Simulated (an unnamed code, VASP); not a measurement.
**Two plane-wave programs on Ag**

```
Ag
1.0
     0.00000    2.06455    2.06455
     2.06455    0.00000    2.06455
     2.06455    2.06455    0.00000
Ag
1
Direct
  0.00000 0.00000 0.00000
```

Alike in both runs: task single point; functional PBE; k mesh 18 × 18 × 18; occupations gaussian, width 0.05 eV; no spin polarisation.

|  | VASP | unnamed code |
| --- | --- | --- |
| version | VASP 6.6.1 | unnamed code |
| potentials or method | VASP PAW PBE potentials, release 64 (Ag) | scalar-relativistic, plane waves, PAW |
| plane-wave cutoff (eV) | 500 | 600 |
| valence electrons in the cell | 11 | 19 |

```tsv
	VASP	unnamed code	unnamed code less VASP
pressure (GPa)	1.2	1.3	+0.10
```

With one functional, cell and mesh, what is left measures potentials, basis and numerics. VASP's potentials hold 11 valence electrons a cell and the unnamed code's 19, so a difference there can come from the potentials and not from the codes.
